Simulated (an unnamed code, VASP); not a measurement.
One calculation of Ga4As3N, two programs

INCAR

```
PREC = Accurate
ENCUT = 520
EDIFF = 1E-6
ISMEAR = 0
SIGMA = 0.1
LREAL = F
LASPH = T
NELM = 100
ALGO = Normal
ISIF = 2
LWAVE = F
LCHARG = F
GGA = PE
NBANDS = 46
```

Contents of KPOINTS:

```
Automatic mesh
0
Gamma
  4 4 4
```

The input POSCAR:

```
Ga4As3N
1.0
    3.8072582500     -5.3842762500      0.0000000000
    3.8072582500      5.3842762500      0.0000000000
    0.0000000000      0.0000000000      3.8072582500
Ga As N
4 3 1
Direct
    0.7500000000      0.7500000000      0.0000000000
    0.7500000000      0.2500000000      0.5000000000
    0.2500000000      0.7500000000      0.5000000000
    0.2500000000      0.2500000000      0.0000000000
    0.0000000000      0.5000000000      0.0000000000
    0.5000000000      0.5000000000      0.5000000000
    0.5000000000      0.0000000000      0.0000000000
    0.0000000000      0.0000000000      0.5000000000
```

Input for the unnamed code:

```yaml
crystal:
  lattice:
    - [3.80725825, -5.38427625, 0.0]
    - [3.80725825, 5.38427625, 0.0]
    - [0.0, 0.0, 3.80725825]
  atoms:
    - { symbol: Ga, position: [0.75, 0.75, 0.0] }
    - { symbol: Ga, position: [0.75, 0.25, 0.5] }
    - { symbol: Ga, position: [0.25, 0.75, 0.5] }
    - { symbol: Ga, position: [0.25, 0.25, 0.0] }
    - { symbol: As, position: [0.0, 0.5, 0.0] }
    - { symbol: As, position: [0.5, 0.5, 0.5] }
    - { symbol: As, position: [0.5, 0.0, 0.0] }
    - { symbol: "N", position: [0.0, 0.0, 0.5] }
basis:
  ecutwfc: 420
kpoints:
  mp_grid: { grid: [4, 4, 4] }
hamiltonian:
  xc: pbe
scf:
  occupations: { method: gaussian, width: 0.1 }
  lower_state_search: "off"
output:
  forces: true
  stress: true
  eigenvalues: true
```

Alike in both runs: task single point; functional PBE; k mesh 4 × 4 × 4; occupations gaussian, width 0.1 eV; no spin polarisation.

|  | VASP | unnamed code |
| --- | --- | --- |
| version | VASP 6.6.1 | unnamed code |
| potentials or method | VASP PAW PBE potentials, release 64 (Ga_d, As, N) | scalar-relativistic, plane waves, PAW |
| plane-wave cutoff (eV) | 520 | 420 |
| valence electrons in the cell | 72 | 102 |

```csv
,VASP,unnamed code,unnamed code less VASP
gap on the k mesh at the Fermi level (eV),none,none,-
pressure (GPa),-6.1,-6.2,-0.12
"traceless stress, the component that is largest in VASP (GPa)",-0.68,-0.68,-0.004
rms of the force components (eV/Å),0.497,0.494,-0.0032
```

Atom by atom the forces differ by 0.003 eV/Å (rms over components). A gap of «none» marks a metal or a gap that the smearing closes. The functional is the same, so the differences come from potentials, cutoffs and numerics. VASP's potentials hold 72 valence electrons a cell and the unnamed code's 102, so a difference there can come from the potentials and not from the codes.

The k mesh is coarse, so the values compare programs but aren't converged.

How long it took:

|  | unnamed code | VASP |
| --- | --- | --- |
| wall time | 12 s | not given |
| run on | 1 thread | 1 core |
| processor | Intel Xeon Platinum 8488C (Sapphire Rapids) | Intel Xeon 8259CL |
| launch command | `dft run input.yaml --threads 1 --pin off --max-ram 2560MiB --backend cpu --events-out ev --progress --plain --runs-dir out` | `mpirun -np 1 vasp_std > vasp.out` |

Each time is that of a single run on a shared host, so it is rough. A time includes anything else that the run computed. The unnamed code was a development build. These times show the scale of the cost.
